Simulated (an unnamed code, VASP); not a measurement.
# Pd in VASP and in the unnamed code

Contents of INCAR:

```
PREC = Accurate
ENCUT = 520
EDIFF = 1E-7
ISMEAR = 0
SIGMA = 0.1
LREAL = F
LASPH = T
NELM = 80
ALGO = Fast
ISIF = 2
LWAVE = F
LCHARG = F
GGA = PS
NBANDS = 11
```

Contents of KPOINTS:

```
Automatic mesh
0
Gamma
  18 18 18
```

POSCAR

```
Pd
1.0
   -1.4174113215      1.6070755785      1.4365145357
    1.5879723644     -1.6813186874      1.6813186874
    1.2468502786      1.5107576445     -1.5107576445
Pd
1
Direct
    0.0000000000      0.0000000000      0.0000000000
```

Input for the unnamed code:

```yaml
crystal:
  lattice:
    - [-1.4174113215, 1.6070755785, 1.4365145357]
    - [1.5879723644, -1.6813186874, 1.6813186874]
    - [1.2468502786, 1.5107576445, -1.5107576445]
  atoms:
    - { symbol: Pd, position: [0.0, 0.0, 0.0] }
basis:
  ecutwfc: 420
kpoints:
  mp_grid: { grid: [18, 18, 18] }
hamiltonian:
  xc: pbesol
scf:
  occupations: { method: gaussian, width: 0.1 }
output:
  forces: true
  stress: true
  eigenvalues: true
  write_density: true
  write_potential: true
  elf: true
  volumetric_format: npy
```

Alike in both runs: task single point; functional PBEsol; k mesh 18 × 18 × 18; occupations gaussian, width 0.1 eV; no spin polarisation.

```csv
,VASP,unnamed code
version,VASP 6.6.1,unnamed code
potentials or method,"VASP PAW PBE potentials, release 64 (Pd)","scalar-relativistic, plane waves, PAW"
plane-wave cutoff (eV),520,420
valence electrons in the cell,10,18
```

```tsv
	VASP	unnamed code	unnamed code less VASP
gap on the k mesh at the Fermi level (eV)	none	none	-
pressure (GPa)	21.5	22.0	+0.54
traceless stress, the component that is largest in VASP (GPa)	-13.04	-13.22	-0.178
```

VASP's potentials were made for PBE, not for PBEsol. A gap of «none» marks a metal or a gap that the smearing closes. VASP's potentials hold 10 valence electrons a cell and the unnamed code's 18, so a difference there can come from the potentials and not from the codes.

Cost of the runs:

|  | VASP | unnamed code |
| --- | --- | --- |
| wall time | not given | 42 s |
| run on | 1 core | 1 thread |
| processor | Intel Xeon 6975P-C (Granite Rapids) | not recorded |
| launch command | `mpirun -np 1 vasp_std > vasp.out` | `dft run input.yaml --threads 1 --pin off --max-ram 1331MiB --backend cpu --events-out ev --progress --plain --runs-dir out` |

Each time is that of a single run on a shared host, so it is rough. A time includes anything else that the run computed. The unnamed code was a development build. These times show the scale of the cost.
